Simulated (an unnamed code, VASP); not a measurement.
**CoRu2: VASP beside the unnamed code**

```
Co Ru
1.0
     0.00000    2.78415    2.78415
     2.78415    0.00000    2.78415
     2.78415    2.78415    0.00000
Co Ru
1 2
Cartesian
  0.0000 0.0000 0.0000
  1.3921 1.3921 1.3921
  4.1762 4.1762 4.1762
```

Alike in both runs: functional r2SCAN; k mesh 6 × 6 × 6; occupations gaussian, width 0.1 eV; collinear spin.

The unnamed code relaxed the structure, and its values are those at the end. VASP's run is a single point on that final structure, the one shown.

|  | VASP | unnamed code |
| --- | --- | --- |
| version | VASP 6.6.1 | unnamed code |
| potentials or method | VASP PAW PBE potentials, release 64 (Co, Ru_pv) | scalar-relativistic, plane waves, PAW |
| plane-wave cutoff (eV) | 520 | 500 |
| valence electrons in the cell | 37 | 49 |

The unnamed code gave:

```
gap on the k mesh at the Fermi level (eV)                     : none
pressure (GPa)                                                : 0.0
net moment per atom (μB)                                      : 0.74
size of the moment on the site where the two differ most (μB) : 1.51
```

**Question.** Estimate VASP's values.

**Answer.** gap on the k mesh at the Fermi level (eV): none; pressure (GPa): 0.3; net moment per atom (μB): 0.74; size of the moment on the site where the two differ most (μB): 1.45.

VASP's potentials were made for PBE, not for r2SCAN. Site moments also hang on the region over which each program counts them. A gap of «none» marks a metal or a gap that the smearing closes. With one functional, cell and mesh, what is left measures potentials, basis and numerics. VASP's potentials hold 37 valence electrons a cell and the unnamed code's 49, so a difference there can come from the potentials and not from the codes.

How long it took:

- unnamed code: 53 s of wall time on 1 thread of an Arm Neoverse V1, started by `dft run input.yaml --threads 1 --pin off --max-ram 2560MiB --backend cpu --events-out ev --progress --plain --runs-dir out`.

Each run was timed once on a shared host, so it is rough. The unnamed code's time covers its whole relaxation, of 5 steps. The unnamed code was a development build.
